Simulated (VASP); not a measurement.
# ScAlN2 (P3m1) in VASP: notebook

The runs below take ScAlN2 through single point, with PBE, r2SCAN.

Everything below comes from runs of VASP 6.6.1. Logs are shortened: lines on timing, memory, paths and dates and some standing lists are left out, and cuts for length are marked.

## (1) The cell of the first run

The structure is trigonal, space group P3m1 (No. 156). Conventional cell: a = 3.322 Å, b = 3.322 Å, c = 5.167 Å, α = 90.00°, β = 90.00°, γ = 120.00°. Within 2.5 Å of Al (site symmetry 3m) lie 4 N at 1.88 to 1.98 Å. Within 2.7 Å of Sc (site symmetry 3m) lie 4 N at 2.02 to 2.16 Å. Within 2.5 Å of N (site symmetry 3m) lie 1 Al at 1.88 Å and 3 Sc at 2.02 Å. Within 2.6 Å of N (site symmetry 3m) lie 3 Al at 1.98 Å and 1 Sc at 2.16 Å.

## (2) Single point, PBE

INCAR

```
PREC = Accurate
ENCUT = 600
EDIFF = 1E-6
ISMEAR = 0
SIGMA = 0.01
LREAL = False
LASPH = True
NELM = 120
ALGO = Normal
ISIF = 2
LWAVE = False
LCHARG = False
GGA = PE
NBANDS = 20
GGA_COMPAT = False
```

KPOINTS

```
regular mesh
0
Gamma
  6 6 4
```

POSCAR

```
ScAlN2
1.0
    3.3222976071      0.0000000000      0.0000000000
   -1.6611488036      2.8771941267      0.0000000000
    0.0000000000      0.0000000000      5.1666431255
Al Sc N
1 1 2
Direct
    0.3333333333      0.6666666667     -0.0010057898
    0.6666666667      0.3333333333      0.4856997083
    0.3333333333      0.6666666667      0.3620601103
    0.6666666667      0.3333333333      0.9032459713
```

Potentials or basis: VASP PAW PBE potentials, release 64 (Al, Sc_sv, N).

Run with:

```
cat potpaw_PBE.64/Al/POTCAR potpaw_PBE.64/Sc_sv/POTCAR potpaw_PBE.64/N/POTCAR > POTCAR
mpirun -np 1 vasp_std > vasp.out
```

OUTCAR:

```text
PREC = Accurate
   ENCUT = 600
   EDIFF = 1E-6
   ISMEAR = 0
   LREAL = False
   LASPH = True
   NELM = 120
   ISIF = 2
   GGA = PE

 ion  position               nearest neighbor table
   1  0.333  0.667  0.999-   3 1.88   4 1.98   4 1.98   4 1.98   2 3.16   2 3.16   2 3.16   2 3.27
                             2 3.27   2 3.27
   2  0.667  0.333  0.486-   3 2.02   3 2.02   3 2.02   4 2.16   1 3.16   1 3.16   1 3.16   1 3.27
                             1 3.27   1 3.27
   3  0.333  0.667  0.362-   1 1.88   2 2.02   2 2.02   2 2.02
   4  0.667  0.333  0.903-   1 1.98   1 1.98   1 1.98   2 2.16

  LATTYP: Found a hexagonal cell.
 ALAT       =     3.3222976071
 C/A-ratio  =     1.5551415726

  Lattice vectors:

 A1 = (   3.3222976071,   0.0000000000,   0.0000000000)
 A2 = (  -1.6611488036,   2.8771941267,   0.0000000000)
 A3 = (   0.0000000000,   0.0000000000,   5.1666431255)

Analysis of symmetry for initial positions (statically):
=====================================================================
 Subroutine PRICEL returns:
 Original cell was already a primitive cell.

 Routine SETGRP: Setting up the symmetry group for a
 hexagonal supercell.

 Subroutine GETGRP returns: Found  6 space group operations
 (whereof  6 operations were pure point group operations)
 out of a pool of 24 trial point group operations.

The static configuration has the point symmetry C_3v.

Analysis of symmetry for dynamics (positions and initial velocities):
=====================================================================
 Subroutine PRICEL returns:
 Original cell was already a primitive cell.

 Routine SETGRP: Setting up the symmetry group for a
 hexagonal supercell.

 Subroutine GETGRP returns: Found  6 space group operations
 (whereof  6 operations were pure point group operations)
 out of a pool of 24 trial point group operations.

The dynamic configuration has the point symmetry C_3v.

 Subroutine INISYM returns: Found  6 space group operations
 (whereof  6 operations are pure point group operations),
 and found     1 'primitive' translations

----------------------------------------------------------------------------------------

                                     Primitive cell

  volume of cell :      49.3874

  direct lattice vectors                    reciprocal lattice vectors
     3.322297607  0.000000000  0.000000000     0.300996515  0.173780419  0.000000000
    -1.661148804  2.877194127  0.000000000     0.000000000  0.347560837  0.000000000
     0.000000000  0.000000000  5.166643126     0.000000000  0.000000000  0.193549269

  length of vectors
     3.322297607  3.322297607  5.166643126     0.347560837  0.347560837  0.193549269

  position of ions in fractional coordinates (direct lattice)
     0.333333333  0.666666667  0.998994210
     0.666666667  0.333333333  0.485699708
     0.333333333  0.666666667  0.362060110
     0.666666667  0.333333333  0.903245971

  ion indices of the primitive-cell ions
   primitive index   ion index
                 1           1
                 2           2
                 3           3
                 4           4

----------------------------------------------------------------------------------------

 KPOINTS: regular mesh

Automatic generation of k-mesh.
 Grid dimensions read from file:
 generate k-points for:    6    6    4

 Generating k-lattice:

  Cartesian coordinates                     Fractional coordinates (reciprocal lattice)
     0.050166086  0.028963403  0.000000000     0.166666667  0.000000000  0.000000000
     0.000000000  0.057926806  0.000000000     0.000000000  0.166666667  0.000000000
     0.000000000  0.000000000  0.048387317     0.000000000  0.000000000  0.250000000

  Length of vectors
     0.057926806  0.057926806  0.048387317

  Shift w.r.t. Gamma in fractional coordinates (k-lattice)
     0.000000000  0.000000000  0.000000000

 Subroutine IBZKPT returns following result:
 ===========================================

 Found     24 irreducible k-points:

 Following reciprocal coordinates:
            Coordinates               Weight
  0.000000  0.000000  0.000000      1.000000
  0.166667  0.000000  0.000000      6.000000
  0.333333  0.000000  0.000000      6.000000
  0.500000  0.000000  0.000000      3.000000
  0.166667  0.166667  0.000000      6.000000
  0.333333  0.166667  0.000000     12.000000
[... 16 lines left out ...]
  0.333333  0.166667  0.500000     12.000000
  0.333333  0.333333  0.500000      2.000000
   k-points           NKPTS =     24   k-points in BZ     NKDIM =     24   number of bands    NBANDS=     20
   number of dos      NEDOS =    301   number of ions     NIONS =      4
   total plane-waves  NPLWV =  32928
   dimension x,y,z NGX =    28 NGY =   28 NGZ =   42
   dimension x,y,z NGXF=    56 NGYF=   56 NGZF=   84
   ions per type =               1   1   2
   NGX,Y,Z   is equivalent  to a cutoff of  14.01, 14.01, 13.51 a.u.
   NGXF,Y,Z  is equivalent  to a cutoff of  28.02, 28.02, 27.03 a.u.
 SYSTEM =  unknown system
   PREC   = accura    normal or accurate (medium, high low for compatibility)
   ISTART =      0    job   : 0-new  1-cont  2-samecut
   ICHARG =      2    charge: 1-file 2-atom 10-const
   ISPIN  =      1    spin polarized calculation?
   LNONCOLLINEAR =      F non collinear calculations
   LSORBIT =      F    spin-orbit coupling
   LASPH  =      T    aspherical Exc in radial PAW
   ENCUT  =  600.0 eV  44.10 Ry    6.64 a.u.   6.64  6.64 10.32*2*pi/ulx,y,z
   NELM   =    120;   NELMIN=  2; NELMDL= -5     # of ELM steps
   EDIFF  = 0.1E-05   stopping-criterion for ELM
   LREAL  =      F    real-space projection
   EDIFFG = 0.1E-04   stopping-criterion for IOM
   NSW    =      0    number of steps for IOM
   IBRION =     -1    ionic relax: 0-MD 1-quasi-New 2-CG
   NFREE  =      0    steps in history (QN), initial steepest desc. (CG)
   ISIF   =      2    stress and relaxation
   ISYM   =      2    0-nonsym 1-usesym 2-fastsym
   POTIM  = 0.5000    time-step for ionic-motion
   TEBEG  =    0.0;   TEEND  =   0.0 temperature during run
   PSTRESS=    0.0 pullay stress
   NELECT =      24.0000    total number of electrons
   NUPDOWN=      -1.0000    fix difference up-down
   EMIN   =  10.00;   EMAX   =-10.00  energy-range for DOS
   EFERMI =   0.00;   METHOD = LEGACY
   ISMEAR =     0;   SIGMA  =   0.01  broadening in eV -4-tet -1-fermi 0-gaus
   EFERMI_NEDOS =   21; number of points for ismear=-14 and -15
   IALGO  =     38    algorithm
   IMIX   =      4    mixing-type and parameters
     AMIX     =   0.40;   BMIX     =  1.00
     AMIX_MAG =   1.60;   BMIX_MAG =  1.00
  volume/ion in A,a.u.               =      12.35        83.32
  Fermi-wavevector in a.u.,A,eV,Ry     =   1.287083  2.432234 22.539172  1.656582
  Thomas-Fermi vector in A             =   2.419119
   LORBIT       =      0    0 simple, 1 ext, 2 COOP (PROOUT), +10 PAW based schemes
   GGA     = PE    functional components
   LHFCALC =     F    Hartree Fock is set to
   AEXX    =    0.0000 exact exchange contribution
   IVDW    =     0    specifies the selected vdW correction
   LEPSILON=     F    determine dielectric tensor
   LRPA    =     F    only Hartree local field effects (RPA)
 non-spin polarized calculation
 Gauss-broadening in eV      SIGMA  =   0.01
  energy-cutoff  :      600.00
  volume of cell :       49.39
 maximum number of plane-waves:      1701
 NGX is ok and might be reduce to    28
   NGX = 13   NGY = 13   NGZ = 21

 number of electron      24.0000000 magnetization

 Free energy of the ion-electron system (eV)
  ---------------------------------------------------
  ext. energy  EPLUGINS =         0.00000000
  ---------------------------------------------------
  free energy    TOTEN  =       -32.38402480 eV

  energy without entropy =      -32.38402480  energy(sigma->0) =      -32.38402480

 E-fermi :   4.2632     XC(G=0): -10.6881

 val. band max:        4.1964072350   @ k =   0.3333   0.3333   0.5000
 cond. band min:       7.3987080284   @ k =   0.3333   0.3333   0.5000
 fundamental gap:      3.2023007935
 Fermi energy:         4.2631541428

 k-point     1 :       0.0000    0.0000    0.0000
  band No.  band energies     occupation
      1     -42.5960      2.00000
      2     -21.3779      2.00000
      3     -21.1717      2.00000
      4     -21.1717      2.00000
      5      -9.5121      2.00000
      6      -7.6648      2.00000
[... 12 lines left out ...]
     19      12.6344      0.00000
     20      14.2798      0.00000

 k-point     2 :       0.1667    0.0000    0.0000
  band No.  band energies     occupation
      1     -42.5849      2.00000
      2     -21.3701      2.00000
      3     -21.2780      2.00000
      4     -21.1948      2.00000
      5      -9.2373      2.00000
      6      -7.5552      2.00000
[... 12 lines left out ...]
     19      12.9066      0.00000
     20      13.7421      0.00000

 k-point     3 :       0.3333    0.0000    0.0000
  band No.  band energies     occupation
      1     -42.5628      2.00000
      2     -21.5156      2.00000
      3     -21.3209      2.00000
      4     -21.2406      2.00000
      5      -8.5882      2.00000
      6      -7.4063      2.00000
[... 12 lines left out ...]
     19      12.7590      0.00000
     20      14.7672      0.00000

 k-point     4 :       0.5000    0.0000    0.0000
  band No.  band energies     occupation
      1     -42.5517      2.00000
      2     -21.6194      2.00000
      3     -21.3073      2.00000
      4     -21.2633      2.00000
      5      -8.1516      2.00000
      6      -7.4186      2.00000
[... 429 lines left out ...]
 k-point    23 :       0.3333    0.1667    0.5000
  band No.  band energies     occupation
      1     -42.5517      2.00000
      2     -21.5703      2.00000
      3     -21.3186      2.00000
      4     -21.3096      2.00000
      5      -7.9813      2.00000
      6      -7.4808      2.00000
[... 12 lines left out ...]
     19      13.1606      0.00000
     20      14.3190      0.00000

 k-point    24 :       0.3333    0.3333    0.5000
  band No.  band energies     occupation
      1     -42.5461      2.00000
      2     -21.5476      2.00000
      3     -21.4051      2.00000
      4     -21.3048      2.00000
      5      -7.7803      2.00000
      6      -7.4450      2.00000
[... 12 lines left out ...]
     19      12.8240      0.00000
     20      15.0292      0.00000

------------------------ aborting loop because EDIFF is reached ----------------------------------------

  FORCE on cell =-STRESS in cart. coord.  units (eV):
  Direction    XX          YY          ZZ          XY          YZ          ZX
  --------------------------------------------------------------------------------------
  -------------------------------------------------------------------------------------
  Total        0.9371340      0.9371340      0.9334778     -0.0000000      0.0000000     -0.0000000
  in kB       30.4015772     30.4015772     30.2829662     -0.0000000      0.0000000     -0.0000000
  external PRESSURE =      30.3620402 kB  Pullay stress =       0.0000000 kB

 VOLUME and BASIS-vectors are now :
 -----------------------------------------------------------------------------
  energy-cutoff  :      600.00
  volume of cell :       49.39
      direct lattice vectors                 reciprocal lattice vectors
     3.322297607  0.000000000  0.000000000     0.300996515  0.173780419  0.000000000
    -1.661148804  2.877194127  0.000000000     0.000000000  0.347560837  0.000000000
     0.000000000  0.000000000  5.166643126     0.000000000  0.000000000  0.193549269

 POSITION                                       TOTAL-FORCE (eV/Angst)
 -----------------------------------------------------------------------------------
     -0.00000      1.91813      5.16145         0.000000     -0.000000     -0.128685
      1.66115      0.95906      2.50944        -0.000000      0.000000      0.078961
     -0.00000      1.91813      1.87064         0.000000      0.000000      0.052867
      1.66115      0.95906      4.66675         0.000000     -0.000000     -0.003143
 -----------------------------------------------------------------------------------
    total drift:                               -0.000000      0.000000     -0.000678

  FREE ENERGIE OF THE ION-ELECTRON SYSTEM (eV)
  ---------------------------------------------------
  free  energy   TOTEN  =       -32.3840248032 eV

  energy  without entropy=      -32.3840248032  energy(sigma->0) =      -32.38402480
```

Wall time 28 s (1 thread of Intel Xeon 8481C, shared host); peak memory 0.19 GiB.

What came out:

```yaml
Free_energy: -32.3840 eV
Pressure: 3.0 GPa
Largest_force: 0.129 eV/Å
Band_gap_on_the_k_mesh: 3.20 eV
```

Forces in eV/Å, atoms in the order of the input:
```
Al   0.000  0.000 -0.129
Sc   0.000  0.000  0.079
N    0.000  0.000  0.053
N    0.000  0.000 -0.003
```

Caveat: the cell stands under pressure.

## (3) Single point, r2SCAN

POSCAR is that of step 2.

INCAR.step1

```
  ALGO = Normal
  EDIFF = 1E-5
  ENCUT = 660
  GGA = PE
  GGA_COMPAT = False
  ISMEAR = 0
  LASPH = True
  LCHARG = False
  LREAL = False
  LWAVE = True
  NBANDS = 20
  NELM = 120
  PREC = Accurate
  SIGMA = 0.01
```

INCAR.step2

```
  ALGO = Normal
  EDIFF = 1E-6
  ENCUT = 660
  GGA_COMPAT = False
  ISIF = 2
  ISMEAR = 0
  ISTART = 1
  LASPH = True
  LCHARG = False
  LMIXTAU = True
  LREAL = False
  LWAVE = False
  METAGGA = R2SCAN
  NBANDS = 20
  NELM = 120
  PREC = Accurate
  SIGMA = 0.01
```

KPOINTS

```
k-points
0
Gamma
  6 6 4
```

Potentials or basis: VASP PAW PBE potentials, release 64 (Al, Sc_sv, N).

Run with:

```
cat potpaw_PBE.64/Al/POTCAR potpaw_PBE.64/Sc_sv/POTCAR potpaw_PBE.64/N/POTCAR > POTCAR
cp INCAR.step1 INCAR
mpirun -np 1 vasp_std > vasp.out
cp INCAR.step2 INCAR
mpirun -np 1 vasp_std > vasp.out
```

Run time: 3.1 min. Hardware: 1 thread of Intel Xeon (Emerald Rapids), shared host; peak memory 0.21 GiB.

Results (log left out):

```
Free energy            : -43.0804 eV
Pressure               : 0.7 GPa
Largest force          : 0.108 eV/Å
Band gap on the k mesh : 3.60 eV
```

Forces in eV/Å, atoms in the order of the input:
```
Al   0.000  0.000 -0.006
Sc   0.000  0.000  0.044
N    0.000  0.000 -0.108
N    0.000  0.000  0.070
```

Stress tensor (GPa, compression positive):
```
0.77 0.00 0.00
0.00 0.77 0.00
0.00 0.00 0.63
```

Levels at points of the mesh, in eV from the valence-band top:
```csv
k point,band 10,band 11,band 12,band 13,band 14,band 15
"(0.00, 0.00, 0.00)",-0.66,-0.66,-0.35,3.81,5.55,5.55
"(0.50, 0.00, 0.00)",-1.56,-0.55,-0.27,4.11,5.42,6.10
"(0.00, 0.00, 0.50)",-1.43,-0.64,-0.64,5.43,5.89,5.89
"(0.50, 0.00, 0.50)",-1.74,-0.28,-0.24,4.24,5.33,6.16
```

Caveat: the PAW data sets were made with another functional, which shifts forces and pressure a little. A k mesh can miss the band edges.
